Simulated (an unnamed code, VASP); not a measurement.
# ZrAl3B3N in VASP and in the unnamed code

Contents of INCAR:

```
SYSTEM = ZrAl3B3N
PREC = Accurate
ENCUT = 600
EDIFF = 1E-6
ISMEAR = 0
SIGMA = 0.15
LREAL = .False.
LASPH = .True.
NELM = 60
ALGO = Normal
ISIF = 3
LWAVE = .False.
LCHARG = .False.
GGA = PE
IBRION = 2
NSW = 36
EDIFFG = -0.08
```

File KPOINTS:

```
Automatic mesh
0
Gamma
  3 3 2
  0 0 0
```

The input POSCAR:

```
ZrAl3B3N
1.0
    3.6648272300      0.0000000000      0.0000000000
    0.0000000000      3.6648272300      0.0000000000
    0.0000000000      0.0000000000      8.7485310700
Zr Al B N
1 3 3 1
Direct
    0.0000000000      0.0000000000      0.5000000000
    0.0000000000      0.0000000000      0.0000000000
    0.5000000000      0.5000000000      0.2337581000
    0.5000000000      0.5000000000      0.7662419000
    0.5000000000      0.0000000000      0.5000000000
    0.0000000000      0.5000000000      0.5000000000
    0.5000000000      0.5000000000      0.5000000000
    0.5000000000      0.5000000000      0.0000000000
```

Input for the unnamed code:

```yaml
crystal:
  lattice:
    - [3.66482723, 0.0, 0.0]
    - [0.0, 3.66482723, 0.0]
    - [0.0, 0.0, 8.74853107]
  atoms:
    - { symbol: Zr, position: [0.0, 0.0, 0.5] }
    - { symbol: Al, position: [0.0, 0.0, 0.0] }
    - { symbol: Al, position: [0.5, 0.5, 0.2337581] }
    - { symbol: Al, position: [0.5, 0.5, 0.7662419] }
    - { symbol: B, position: [0.5, 0.0, 0.5] }
    - { symbol: B, position: [0.0, 0.5, 0.5] }
    - { symbol: B, position: [0.5, 0.5, 0.5] }
    - { symbol: "N", position: [0.5, 0.5, 0.0] }
basis:
  ecutwfc: 420
kpoints:
  mp_grid: { grid: [3, 3, 2] }
hamiltonian:
  xc: pbe
scf:
  occupations: { method: gaussian, width: 0.15 }
  lower_state_search: "off"
output:
  forces: true
  stress: true
  eigenvalues: true
relax:
  adjacent_minimum: "off"
  f_tol: 0.08
  max_steps: 16
  cell: { stress_tol: 0.8 }
```

Alike in both runs: task relaxation of cell and atoms; functional PBE; k mesh 3 × 3 × 2; occupations gaussian, width 0.15 eV; no spin polarisation.

|  | VASP | unnamed code |
| --- | --- | --- |
| version | VASP 6.6.1 | unnamed code |
| potentials or method | VASP PAW PBE potentials, release 64 (Zr_sv, Al, B, N) | scalar-relativistic, plane waves, PAW |
| plane-wave cutoff (eV) | 600 | 420 |
| valence electrons in the cell | 35 | 35 |

|  | VASP | unnamed code | unnamed code less VASP |
| --- | --- | --- | --- |
| gap on the k mesh at the Fermi level, each at its own relaxed structure (eV) | none | none | - |
| relaxed volume (Å³/atom) | 17.25 | 17.14 | -0.106 |
| relaxed length of the cell vector where the two differ most in proportion (Å) | 4.307 | 4.294 | -0.0128 |

A gap of «none» marks a metal or a gap that the smearing closes.

The k mesh is coarse, so the values compare programs but aren't converged. Noted on VASP's run: the volume moved by over 15 %.

How long it took:

- unnamed code: 38 s of wall time on 1 thread of an Intel Xeon at 2.5 GHz (Skylake/Cascade Lake), started by `dft run input.yaml --threads 1 --pin off --max-ram 2560MiB --backend cpu --events-out ev --progress --plain --runs-dir out`.

Each time is that of a single run on a host shared with other jobs, which can slow it. The unnamed code's time covers its whole relaxation, of 9 steps. The unnamed code was a development build.
